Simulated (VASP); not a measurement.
**Zr7B8 (a cell with a defect): single point with PBE**

Zr7B8 (a cell with a defect):

```xyz
15
Lattice="0.0000 4.6911 4.6911 4.6911 0.0000 4.6911 4.6911 4.6911 0.0000" Properties=species:S:1:pos:R:3 pbc="T T T"
Zr    0.4202    0.0639    0.2231
Zr    3.9251    2.3773   -1.5363
Zr    2.7516    0.5035    2.3235
Zr    5.4889    2.4698    2.6714
Zr    2.6632    4.3261    2.0631
Zr    1.9077    1.8732    4.3029
Zr    4.5118    4.3295    4.9201
B     1.1556    2.3988    0.9988
B     5.0172    4.9604    2.6493
B     3.9705    2.0357    5.5129
B     6.9895    3.8186    4.4627
B     2.4793    6.0047    4.6476
B     4.1980    6.6363    5.5007
B     5.1864    4.3030    7.3977
B     7.3558    7.7881    5.9841
```

```
Program                : VASP 6.6.1
Task                   : single point
Functional             : PBE
Potentials or basis    : VASP PAW PBE potentials, release 64 (Zr_sv, B)
Cutoff                 : 420 eV
k mesh                 : 3 × 3 × 3
Occupations            : gaussian, width 0.1 eV
Spin                   : no spin polarisation
Dipole correction      : no
Further INCAR settings : ALGO = Normal; EDIFF = 1e-06; NBANDS = 67
```

```yaml
Pressure: 1.6 GPa
Largest_force: 1.696 eV/Å
Band_gap_on_the_k_mesh: zero (bands 54 and 55 overlap by 0.25 eV)
```

Forces in eV/Å, atoms in the order of the input:
```
Zr   0.024 -0.898  0.671
Zr   1.044  0.233 -1.241
Zr   0.027  0.258  0.438
Zr   0.358 -0.554  0.850
Zr   0.349 -0.589  0.367
Zr  -0.002  0.333  0.647
Zr  -0.261  0.362  0.608
B    0.330 -0.412 -0.994
B   -0.114 -0.680  0.303
B    0.542  0.021 -1.239
B   -0.734 -0.860 -0.019
B    0.025  1.291  0.974
B   -1.347  0.808 -0.640
B   -0.445  0.755 -0.536
B    0.205 -0.068 -0.187
```

Stress tensor (GPa, compression positive):
```
-2.43  0.71 -1.09
 0.71 -1.88  6.09
-1.09  6.09  9.07
```

Levels at points of the mesh, in eV from the Fermi level:
```tsv
k point	band 51	band 52	band 53	band 54	band 55	band 56	band 57	band 58
(0.00, 0.00, 0.00)	-0.82	-0.70	-0.41	-0.07	0.25	0.30	0.60	0.94
```

Wall time 7.3 min on 1 thread of Intel Xeon 8259CL, with other jobs on the host, peak memory 0.36 GiB.

Caveat: the k points lie up to 0.39 Å⁻¹ apart.
